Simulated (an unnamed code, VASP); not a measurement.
Ta4W in VASP and in the unnamed code

```
Ta W
1.0
     2.32306    1.34122    4.75455
    -2.32306    1.34122    4.75455
     0.00000   -2.68244    4.75455
Ta W
4 1
Cartesian
  0.0000 0.0000 12.8018
  0.0000 0.0000 1.4618
  0.0000 0.0000 9.9219
  0.0000 0.0000 4.3417
  0.0000 0.0000 7.1318
```

Alike in both runs: task single point; functional LDA; k mesh 12 × 12 × 12; occupations gaussian, width 0.1 eV; no spin polarisation.

|  | VASP | unnamed code |
| --- | --- | --- |
| version | VASP 6.6.1 | unnamed code |
| potentials or method | VASP PAW LDA potentials, release 64 (Ta_pv, W_sv) | scalar-relativistic, plane waves, PAW |
| plane-wave cutoff (eV) | 520 | 420 |
| valence electrons in the cell | 58 | 66 |

|  | VASP | unnamed code | unnamed code less VASP |
| --- | --- | --- | --- |
| gap on the k mesh at the Fermi level (eV) | none | none | - |
| pressure (GPa) | -11.4 | -12.2 | -0.83 |
| traceless stress, the component that is largest in VASP (GPa) | 0.16 | 0.13 | -0.029 |
| rms of the force components (eV/Å) | 0.012 | 0.017 | +0.0050 |

LDA's correlation is that of Perdew and Zunger in VASP and of Perdew and Wang (1992) in the unnamed code. Atom by atom the forces differ by 0.006 eV/Å (rms over components). A gap of «none» marks a metal or a gap that the smearing closes. VASP's potentials hold 58 valence electrons a cell and the unnamed code's 66, so a difference there can come from the potentials and not from the codes.

Spin-orbit coupling is off throughout.

Run times:

|  | VASP | unnamed code |
| --- | --- | --- |
| wall time | not given | 228 s |
| run on | 1 core | 1 thread |
| processor | Intel Xeon 6975P-C (Granite Rapids) | Intel Xeon Platinum 8375C (Ice Lake) |
| launch command | `mpirun -np 1 vasp_std > vasp.out` | `dft run input.yaml --threads 1 --pin off --max-ram 3072MiB --backend cpu --events-out ev --progress --plain --runs-dir out` |

Each run was timed once on a host shared with other jobs, which can slow it. A run may also have computed things that aren't shown. The unnamed code was a development build. These times show the scale of the cost.
